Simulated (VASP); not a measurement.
Wanted: the native input for a VASP 6.6.1 run.

| Property | Result |
| --- | --- |
| Task | single point |
| Functional | PBE |
| Potentials or basis | VASP PAW PBE potentials, release 64 (Sc_sv, Ge_d, Se) |
| Cutoff | 520 eV |
| k mesh | 4 × 4 × 4 |
| Occupations | gaussian, width 0.1 eV |
| Spin | no spin polarisation |
| Dipole correction | no |
| Further INCAR settings | ALGO = Normal; EDIFF = 1e-06; NBANDS = 29 |

The structure of Sc2GeSe lies in POSCAR:

```
Sc2GeSe
1.0
    3.8920991558      0.0000000000      0.0000000000
    0.0000000000      3.8920991558      0.0000000000
    0.0000000000      0.0000000000      5.4806133046
Sc Ge Se
2 1 1
Direct
    0.5000000000      0.5000000000      0.0000000000
    0.0000000000      0.0000000000      0.5000000000
    0.5000000000      0.5000000000      0.5000000000
    0.0000000000      0.0000000000      0.0000000000
```

These files were run (other wordings do the same):

INCAR

```
SYSTEM = Sc2GeSe
ALGO     = Normal         ! electronic algorithm
EDIFF    = 1E-6           ! SCF threshold, eV
ENCUT    = 520            ! plane-wave cutoff, eV
GGA      = PE             ! functional
ISIF     = 2              ! what is computed and relaxed
ISMEAR   = 0              ! smearing method
LASPH    = .TRUE.         ! aspherical terms in the spheres
LCHARG   = .FALSE.        ! write CHGCAR
LREAL    = .FALSE.        ! projectors in reciprocal space
LWAVE    = .FALSE.        ! write WAVECAR
NBANDS   = 29             ! bands
NELM     = 100            ! most SCF steps
PREC     = Accurate       ! precision mode
SIGMA    = 0.1            ! smearing width, eV
```

KPOINTS

```
k-points
0
G
  4 4 4
  0 0 0
```

Potentials or basis: VASP PAW PBE potentials, release 64 (Sc_sv, Ge_d, Se).

Command:

```console
$ cat potpaw_PBE.64/Sc_sv/POTCAR potpaw_PBE.64/Ge_d/POTCAR potpaw_PBE.64/Se/POTCAR > POTCAR
$ mpirun -np 1 vasp_std > vasp.out
```

Results of the run:

```json
{"Pressure": "0.1 GPa", "Band gap on the k mesh": "zero (bands 21 and 22 overlap by 1.47 eV)"}
```

Caveat: the k points lie up to 0.40 Å⁻¹ apart, too coarse for converged energies and pressures of a metal.

It took 30 s on 1 thread of Intel(R) Xeon(R) 6975P-C (Granite Rapids), on a shared host, peak memory 0.2 GiB.
